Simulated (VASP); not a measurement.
A run of VASP 6.6.1:

File POSCAR:

```
Te2Mo
1.0
    3.5611208427      0.0000000000      0.0000000000
   -1.7805604213      3.0840211157      0.0000000000
    0.0000000000      0.0000000000     31.0400000020
Te Mo
2 1
Direct
    0.6666666667      0.3333333333      0.2261924713
    0.6666666667      0.3333333333      0.3414621679
    0.3333333333      0.6666666667      0.2838273196
```

INCAR.step1

```
SYSTEM = Te2Mo
ALGO = Normal ; DIPOL = 0.5 0.5 0.284
EDIFF = 1E-5 ; ENCUT = 440
GGA = PE ; GGA_COMPAT = .False.
IDIPOL = 3 ; ISMEAR = 0
LASPH = .True. ; LCHARG = .False.
LDIPOL = .True. ; LREAL = .False.
LWAVE = .True. ; NBANDS = 20
NELM = 120 ; NELMDL = -8
PREC = Accurate ; SIGMA = 0.03
```

The input INCAR.step2:

```
SYSTEM = Te2Mo
ALGO = Normal ; DIPOL = 0.5 0.5 0.284
EDIFF = 1E-6 ; ENCUT = 440
GGA_COMPAT = .False. ; IDIPOL = 3
ISIF = 2 ; ISMEAR = 0
ISTART = 1 ; LASPH = .True.
LCHARG = .False. ; LDIPOL = .True.
LMIXTAU = .True. ; LREAL = .False.
LWAVE = .False. ; METAGGA = R2SCAN
NBANDS = 20 ; NELM = 120
PREC = Accurate ; SIGMA = 0.03
```

The input KPOINTS:

```
k-points
0
Gamma
  12 12 1
  0 0 0
```

Potentials or basis: VASP PAW PBE potentials, release 64 (Te, Mo_sv).

The run is started by

```bash
$ cat potpaw_PBE.64/Te/POTCAR potpaw_PBE.64/Mo_sv/POTCAR > POTCAR
$ cp INCAR.step1 INCAR
$ mpirun -np 1 vasp_std > vasp.out
$ cp INCAR.step2 INCAR
$ mpirun -np 1 vasp_std > vasp.out
```

Hardware: 1 thread of Intel(R) Xeon(R) Processor (Emerald Rapids), on a shared host.

How long does it take, and how much memory?

Wall time 8.3 min on 1 thread of Intel(R) Xeon(R) Processor (Emerald Rapids) (shared host), peak memory 0.45 GiB. Counts: k points 19.
